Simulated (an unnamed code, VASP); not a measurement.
**One calculation of ZrS2, two programs**

```xyz
3
Lattice="3.6910 0.0000 0.0000 -1.8455 3.1965 0.0000 0.0000 0.0000 6.0964" Properties=species:S:1:pos:R:3 pbc="T T T"
Zr    0.0000    0.0000    0.0000
S     1.8455    1.0655    4.6597
S     0.0000    2.1310    1.4367
```

Alike in both runs: functional r2SCAN; k mesh 12 × 12 × 4; occupations fermi-dirac, width 0.01 eV; no spin polarisation.

The unnamed code relaxed the structure, and its values are those at the end. VASP's run is a single point on that final structure, the one shown.

```csv
,VASP,unnamed code
version,VASP 6.6.1,unnamed code
potentials or method,"VASP PAW PBE potentials, release 64 (Zr_sv, S), cutoff 550 eV","plane waves, PAW"
valence electrons in the cell,24,24
```

```csv
,VASP,unnamed code,unnamed code less VASP
pressure (GPa),0.0,0.0,+0.04
```

VASP's potentials were made for PBE, not for r2SCAN.
